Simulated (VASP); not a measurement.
# SiMo3 (P4_2/mmc) in VASP: further runs, part 2 of 2

VASP 6.6.1.

## 3. Single point, PBE (strain -0.0600 x Voigt [1, 1, 0, 0, 0, 0])

The input, INCAR:

```
  ALGO = Fast
  EDIFF = 1E-6
  ENCUT = 520
  GGA = PE
  ISIF = 2
  ISMEAR = 0
  LASPH = True
  LCHARG = False
  LREAL = False
  LWAVE = False
  NBANDS = 56
  NELM = 80
  PREC = Accurate
  SIGMA = 0.15
```

The input, KPOINTS:

```
k-points
0
Gamma
  8 8 8
```

The input, POSCAR:

```
SiMo3
1.0
    4.6120663062      0.0000000000      0.0000000000
    0.0000000000      4.6120663062      0.0000000000
    0.0000000000      0.0000000000      4.9064535172
Si Mo
2 6
Direct
    0.0000000000      0.0000000000      0.0000000000
    0.5000000000      0.5000000000      0.5000000000
    0.2500000000      0.0000000000      0.5000000000
    0.5000000000      0.7500000000      0.0000000000
    0.7500000000      0.0000000000      0.5000000000
    0.5000000000      0.2500000000      0.0000000000
    0.0000000000      0.5000000000      0.7500000000
    0.0000000000      0.5000000000      0.2500000000
```

Potentials or basis: VASP PAW PBE potentials, release 64 (Si, Mo_sv).

Command:

```sh
$ cat potpaw_PBE.64/Si/POTCAR potpaw_PBE.64/Mo_sv/POTCAR > POTCAR
$ mpirun -np 1 vasp_std > vasp.out
```

OUTCAR:

```text
EDIFF = 1E-6
   ENCUT = 520
   GGA = PE
   ISIF = 2
   ISMEAR = 0
   LASPH = True
   LREAL = False
   NELM = 80
   PREC = Accurate

 ion  position               nearest neighbor table
   1  0.000  0.000  0.000-   4 2.58   6 2.58   4 2.58   6 2.58   7 2.61   8 2.61   7 2.61   8 2.61
                             5 2.71   3 2.71   3 2.71   5 2.71
   2  0.500  0.500  0.500-   3 2.58   5 2.58   3 2.58   5 2.58   7 2.61   8 2.61   7 2.61   8 2.61
                             4 2.71   6 2.71   4 2.71   6 2.71
   3  0.250  0.000  0.500-   5 2.31   5 2.31   2 2.58   2 2.58   1 2.71   1 2.71   8 2.86   7 2.86
                             8 2.86   7 2.86   6 2.95   4 2.95   4 2.95   6 2.95
   4  0.500  0.750  0.000-   6 2.31   6 2.31   1 2.58   1 2.58   2 2.71   2 2.71   8 2.86   7 2.86
                             7 2.86   8 2.86   3 2.95   5 2.95   3 2.95   5 2.95
   5  0.750  0.000  0.500-   3 2.31   3 2.31   2 2.58   2 2.58   1 2.71   1 2.71   8 2.86   7 2.86
                             8 2.86   7 2.86   6 2.95   4 2.95   4 2.95   6 2.95
   6  0.500  0.250  0.000-   4 2.31   4 2.31   1 2.58   1 2.58   2 2.71   2 2.71   8 2.86   7 2.86
                             7 2.86   8 2.86   5 2.95   3 2.95   3 2.95   5 2.95
   7  0.000  0.500  0.750-   8 2.45   8 2.45   1 2.61   2 2.61   1 2.61   2 2.61   3 2.86   4 2.86
                             5 2.86   3 2.86   5 2.86   6 2.86   4 2.86   6 2.86
   8  0.000  0.500  0.250-   7 2.45   7 2.45   1 2.61   2 2.61   1 2.61   2 2.61   3 2.86   4 2.86
                             5 2.86   3 2.86   5 2.86   6 2.86   4 2.86   6 2.86

  LATTYP: Found a simple tetragonal cell.
 ALAT       =     4.6120663062
 C/A-ratio  =     1.0638297872

  Lattice vectors:

 A1 = (   4.6120663062,   0.0000000000,   0.0000000000)
 A2 = (   0.0000000000,   4.6120663062,   0.0000000000)
 A3 = (   0.0000000000,   0.0000000000,   4.9064535172)

Analysis of symmetry for initial positions (statically):
=====================================================================
 Subroutine PRICEL returns:
 Original cell was already a primitive cell.

 Routine SETGRP: Setting up the symmetry group for a
 simple tetragonal supercell.

 Subroutine GETGRP returns: Found 16 space group operations
 (whereof  8 operations were pure point group operations)
 out of a pool of 16 trial point group operations.

The static configuration has the point symmetry D_2h.
 The point group associated with its full space group is D_4h.

Analysis of symmetry for dynamics (positions and initial velocities):
=====================================================================
 Subroutine PRICEL returns:
 Original cell was already a primitive cell.

 Routine SETGRP: Setting up the symmetry group for a
 simple tetragonal supercell.

 Subroutine GETGRP returns: Found 16 space group operations
 (whereof  8 operations were pure point group operations)
 out of a pool of 16 trial point group operations.

The dynamic configuration has the point symmetry D_2h.
 The point group associated with its full space group is D_4h.

 Subroutine INISYM returns: Found 16 space group operations
 (whereof  8 operations are pure point group operations),
 and found     1 'primitive' translations

----------------------------------------------------------------------------------------

                                     Primitive cell

  volume of cell :     104.3659

  direct lattice vectors                    reciprocal lattice vectors
     4.612066306  0.000000000  0.000000000     0.216822555  0.000000000  0.000000000
     0.000000000  4.612066306  0.000000000     0.000000000  0.216822555  0.000000000
     0.000000000  0.000000000  4.906453517     0.000000000  0.000000000  0.203813202
[... 83 lines left out ...]
   ions per type =               2   6
   NGX,Y,Z   is equivalent  to a cutoff of  12.98, 12.98, 12.20 a.u.
   NGXF,Y,Z  is equivalent  to a cutoff of  25.95, 25.95, 24.40 a.u.
 SYSTEM =  unknown system
   PREC   = accura    normal or accurate (medium, high low for compatibility)
   ISTART =      0    job   : 0-new  1-cont  2-samecut
   ICHARG =      2    charge: 1-file 2-atom 10-const
   ISPIN  =      1    spin polarized calculation?
   LNONCOLLINEAR =      F non collinear calculations
   LSORBIT =      F    spin-orbit coupling
   LASPH  =      T    aspherical Exc in radial PAW
   ENCUT  =  520.0 eV  38.22 Ry    6.18 a.u.   8.58  8.58  9.12*2*pi/ulx,y,z
   NELM   =     80;   NELMIN=  2; NELMDL= -5     # of ELM steps
   EDIFF  = 0.1E-05   stopping-criterion for ELM
   LREAL  =      F    real-space projection
   EDIFFG = 0.1E-04   stopping-criterion for IOM
   NSW    =      0    number of steps for IOM
   IBRION =     -1    ionic relax: 0-MD 1-quasi-New 2-CG
   NFREE  =      0    steps in history (QN), initial steepest desc. (CG)
   ISIF   =      2    stress and relaxation
   ISYM   =      2    0-nonsym 1-usesym 2-fastsym
   POTIM  = 0.5000    time-step for ionic-motion
   TEBEG  =    0.0;   TEEND  =   0.0 temperature during run
   PSTRESS=    0.0 pullay stress
   NELECT =      92.0000    total number of electrons
   NUPDOWN=      -1.0000    fix difference up-down
   EMIN   =  10.00;   EMAX   =-10.00  energy-range for DOS
   EFERMI =   0.00;   METHOD = LEGACY
   ISMEAR =     0;   SIGMA  =   0.15  broadening in eV -4-tet -1-fermi 0-gaus
   EFERMI_NEDOS =   21; number of points for ismear=-14 and -15
   IALGO  =     68    algorithm
   IMIX   =      4    mixing-type and parameters
     AMIX     =   0.40;   BMIX     =  1.00
     AMIX_MAG =   1.60;   BMIX_MAG =  1.00
  volume/ion in A,a.u.               =      13.05        88.04
  Fermi-wavevector in a.u.,A,eV,Ry     =   1.569704  2.966311 33.524369  2.463972
  Thomas-Fermi vector in A             =   2.671547
   LORBIT       =      0    0 simple, 1 ext, 2 COOP (PROOUT), +10 PAW based schemes
   GGA     = PE    functional components
   LHFCALC =     F    Hartree Fock is set to
   AEXX    =    0.0000 exact exchange contribution
   IVDW    =     0    specifies the selected vdW correction
   LEPSILON=     F    determine dielectric tensor
   LRPA    =     F    only Hartree local field effects (RPA)
 non-spin polarized calculation
 RMM-DIIS sequential band-by-band and
 Gauss-broadening in eV      SIGMA  =   0.15
  energy-cutoff  :      520.00
  volume of cell :      104.37
 maximum number of plane-waves:      2827
 NGX is ok and might be reduce to    36

 number of electron      91.9999979 magnetization

 Free energy of the ion-electron system (eV)
  ---------------------------------------------------
  ext. energy  EPLUGINS =         0.00000000
  ---------------------------------------------------
  free energy    TOTEN  =       -76.99881968 eV

  energy without entropy =      -76.95681850  energy(sigma->0) =      -76.97781909

 E-fermi :  14.6341     XC(G=0): -13.7271

 val. band max:       14.6312052242   @ k =   0.3750   0.3750   0.3750
 cond. band min:      14.6352307414   @ k =   0.2500   0.0000   0.5000
 fundamental gap:      0.0040255171
 Fermi energy:        14.6341326424

 k-point     1 :       0.0000    0.0000    0.0000
  band No.  band energies     occupation
      1     -46.7632      2.00000
      2     -46.6375      2.00000
      3     -46.4020      2.00000
      4     -46.0675      2.00000
      5     -46.0237      2.00000
      6     -46.0237      2.00000
[... 1405 lines left out ...]
     55      17.3740      0.00000
     56      17.7035      0.00000

 [... further k-points ...]

------------------------ aborting loop because EDIFF is reached ----------------------------------------

  FORCE on cell =-STRESS in cart. coord.  units (eV):
  Direction    XX          YY          ZZ          XY          YZ          ZX
  --------------------------------------------------------------------------------------
  -------------------------------------------------------------------------------------
  Total       34.0036275     34.0036275     14.7163812      0.0000000      0.0000000      0.0000000
  in kB      522.0078802    522.0078802    225.9190417      0.0000000      0.0000000      0.0000000
  external PRESSURE =     423.3116007 kB  Pullay stress =       0.0000000 kB

 VOLUME and BASIS-vectors are now :
 -----------------------------------------------------------------------------
  energy-cutoff  :      520.00
  volume of cell :      104.37
      direct lattice vectors                 reciprocal lattice vectors
     4.612066306  0.000000000  0.000000000     0.216822555  0.000000000  0.000000000
     0.000000000  4.612066306  0.000000000     0.000000000  0.216822555  0.000000000
     0.000000000  0.000000000  4.906453517     0.000000000  0.000000000  0.203813202

 POSITION                                       TOTAL-FORCE (eV/Angst)
 -----------------------------------------------------------------------------------
      0.00000      0.00000      0.00000        -0.000000      0.000000     -0.000000
      2.30603      2.30603      2.45323        -0.000000      0.000000     -0.000000
      1.15302      0.00000      2.45323         0.042924     -0.000000     -0.000000
      2.30603      3.45905      0.00000         0.000000      0.042924     -0.000000
      3.45905      0.00000      2.45323        -0.042924      0.000000      0.000000
      2.30603      1.15302      0.00000        -0.000000     -0.042924     -0.000000
      0.00000      2.30603      3.67984        -0.000000      0.000000     -0.000000
      0.00000      2.30603      1.22661        -0.000000      0.000000     -0.000000
 -----------------------------------------------------------------------------------
    total drift:                                0.000000      0.000000     -0.000000

  FREE ENERGIE OF THE ION-ELECTRON SYSTEM (eV)
  ---------------------------------------------------
  free  energy   TOTEN  =       -76.9988196792 eV

  energy  without entropy=      -76.9568184989  energy(sigma->0) =      -76.97781909
```

It took 4 min on 1 thread of AMD EPYC 9R45 (Zen 5), shared host; peak memory 0.39 GiB.

Results:

| Quantity | Value |
| --- | --- |
| Free energy | -76.9988 eV |
| Pressure | 42.3 GPa |
| Largest force | 0.043 eV/Å |
| Band gap on the k mesh | zero (bands 46 and 47 overlap by 2.35 eV) |

Forces in eV/Å, atoms in the order of the input:
```
Si   0.000  0.000  0.000
Si   0.000  0.000  0.000
Mo   0.043  0.000  0.000
Mo   0.000  0.043  0.000
Mo  -0.043  0.000  0.000
Mo   0.000 -0.043  0.000
Mo   0.000  0.000  0.000
Mo   0.000  0.000  0.000
```

Stress tensor (GPa, compression positive):
```
52.20  0.00  0.00
 0.00 52.20  0.00
 0.00  0.00 22.59
```

Levels at points of the mesh, in eV from the Fermi level:
```csv
k point,band 43,band 44,band 45,band 46,band 47,band 48,band 49,band 50
"(0.00, 0.00, 0.00)",-1.90,-1.72,1.20,1.50,1.50,2.41,2.41,2.50
"(0.50, 0.00, 0.00)",-2.02,-1.54,0.36,0.57,0.84,0.98,1.11,1.30
"(0.50, 0.50, 0.00)",-1.50,-1.07,-1.05,-0.83,-0.64,-0.64,-0.05,0.19
"(0.00, 0.00, 0.50)",-1.94,-1.94,0.38,0.38,1.14,1.14,1.94,1.94
"(0.50, 0.00, 0.50)",-1.33,-1.16,-0.77,-0.72,-0.66,-0.51,0.06,0.47
"(0.50, 0.50, 0.50)",-1.65,-1.65,-1.00,-1.00,-0.85,-0.85,1.29,1.29
```

Caveat: the cell differs from its parent crystal (strain -0.0600 x Voigt [1, 1, 0, 0, 0, 0]); the stress differs along the axes, from 23 to 52 GPa.
